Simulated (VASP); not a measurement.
Wanted: the native input for a VASP 6.6.1 run.

```yaml
Task: single point
Functional: PBE
Potentials_or_basis: VASP PAW PBE potentials, release 64 (As)
Cutoff: 520 eV
k_mesh: 9 × 9 × 1
Occupations: gaussian, width 0.02 eV
Spin: no spin polarisation
Dipole_correction: yes
Further_INCAR_settings: ALGO = Normal; EDIFF = 1e-07; NBANDS = 12
```

The structure of As lies in POSCAR:

```
As
1.0
    3.5550000000      0.0000000000      0.0000000000
   -1.7775000000      3.0787203105      0.0000000000
    0.0000000000      0.0000000000     28.0000000000
As
2
Direct
    0.3333333333      0.6666666667      0.5000000000
    0.6666666667      0.3333333333      0.5000000000
```

These files were run (other wordings do the same):

INCAR

```
ALGO = Normal
DIPOL = 0.5 0.5 0.500
EDIFF = 1E-7
ENCUT = 520
GGA = PE
IDIPOL = 3
ISIF = 2
ISMEAR = 0
LASPH = T
LCHARG = F
LDIPOL = T
LREAL = F
LWAVE = F
NBANDS = 12
NELM = 100
PREC = Accurate
SIGMA = 0.02
```

KPOINTS

```
k-points
0
Gamma
  9 9 1
```

Potentials or basis: VASP PAW PBE potentials, release 64 (As).

Command:

```bash
$ cat potpaw_PBE.64/As/POTCAR > POTCAR
$ mpirun -np 1 vasp_std > vasp.out
```

Results of the run:

```yaml
Band_gap_on_the_k_mesh: zero (band 5 reaches -2.17 eV, above the bottom of band 6 at -3.32 eV)
```

Wall time 53 s on 1 thread of Intel(R) Xeon(R) Platinum 8375C CPU @ 2.90GHz (Ice Lake) (shared host), peak memory 0.39 GiB.
